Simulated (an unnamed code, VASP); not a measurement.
**Two plane-wave programs on Ta2AlF3**

```
CELL_PARAMETERS angstrom
2.35506 1.35969 4.76533
-2.35506 1.35969 4.76533
0.00000 -2.71938 4.76533
ATOMIC_POSITIONS crystal
Ta 0.77998 0.77998 0.77998
Ta 0.22002 0.22002 0.22002
Al 0.50000 0.50000 0.50000
F 0.50000 0.50000 0.00000
F 0.00000 0.50000 0.50000
F 0.50000 0.00000 0.50000
```

Change from the starting cell: species swapped into the Ca2GePd3 type (R-3m, No. 166).

Alike in both runs: functional PBE; k mesh 12 × 12 × 12; occupations gaussian, width 0.1 eV; no spin polarisation.

The unnamed code relaxed the structure, and its values are those at the end. VASP's run is a single point on that final structure, the one shown.

```csv
,VASP,unnamed code
version,VASP 6.6.1,unnamed code
potentials or method,"VASP PAW PBE potentials, release 64 (Ta_pv, Al, F)","scalar-relativistic, plane waves, PAW"
plane-wave cutoff (eV),520,420
valence electrons in the cell,46,50
```

|  | VASP | unnamed code | unnamed code less VASP |
| --- | --- | --- | --- |
| gap on the k mesh at the Fermi level (eV) | none | none | - |
| pressure (GPa) | 0.0 | 0.0 | 0.00 |
| rms of the force components (eV/Å) | 0.027 | 0.000 | -0.0270 |

A gap of «none» marks a metal or a gap that the smearing closes. VASP's potentials hold 46 valence electrons a cell and the unnamed code's 50, so a difference there can come from the potentials and not from the codes.

Neither program's run includes spin-orbit coupling.

How long it took:

- unnamed code: 16 min of wall time on 1 thread of an Intel Xeon at 2.7 GHz, started by `dft run input.yaml --threads 1 --pin off --max-ram 2560MiB --backend cpu --events-out ev --progress --plain --runs-dir out`.

Each time is that of a single run on a shared host, so it is rough. The unnamed code's time covers its whole relaxation, of 27 steps. The unnamed code was a development build.
